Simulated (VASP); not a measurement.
Input of a VASP 6.6.1 run:

The input INCAR:

```
PREC = Accurate ; ENCUT = 400
EDIFF = 1E-6 ; ISMEAR = 0
SIGMA = 0.1 ; LREAL = F
LASPH = T ; NELM = 120
ALGO = Normal ; ISIF = 2
LWAVE = F ; LCHARG = F
LDIPOL = T ; IDIPOL = 3
DIPOL = 0.5 0.5 0.500 ; GGA = PE
IVDW = 12 ; NBANDS = 18
GGA_COMPAT = F ; NELMDL = -8
```

Contents of KPOINTS:

```
regular mesh
0
Gamma
  9 9 1
```

POSCAR

```
PtS2
1.0
    3.1196441600      0.0000000000      0.0000000000
   -1.5598220800      2.7016910933      0.0000000000
    0.0000000000      0.0000000000     32.0000000000
Pt S
1 2
Direct
    0.0000000000      0.0000000000      0.5000000000
    0.3333333333      0.6666666667      0.5457623425
    0.3333333333      0.6666666667      0.4542376575
```

Potentials or basis: VASP PAW PBE potentials, release 64 (Pt, S).

Command:

```console
$ cat potpaw_PBE.64/Pt/POTCAR potpaw_PBE.64/S/POTCAR > POTCAR
$ mpirun -np 1 vasp_std > vasp.out
```

(1) Estimate the band gap on the k mesh.

(2) What does it give for the largest force?

(3) Estimate the dispersion energy per atom.

Results:

(1) zero (bands 11 and 12 overlap by 0.83 eV).

(2) 2.377 eV/Å.

(3) -0.343 eV.

Caveat: spin-orbit coupling is left out, which moves the levels of the heavy elements.

Cost: the PBE+D3(BJ) single point behind this (3 atoms in its input) took 73 s of wall time on one MPI rank of Intel Xeon 8481C. The host was shared, so the time is rough.
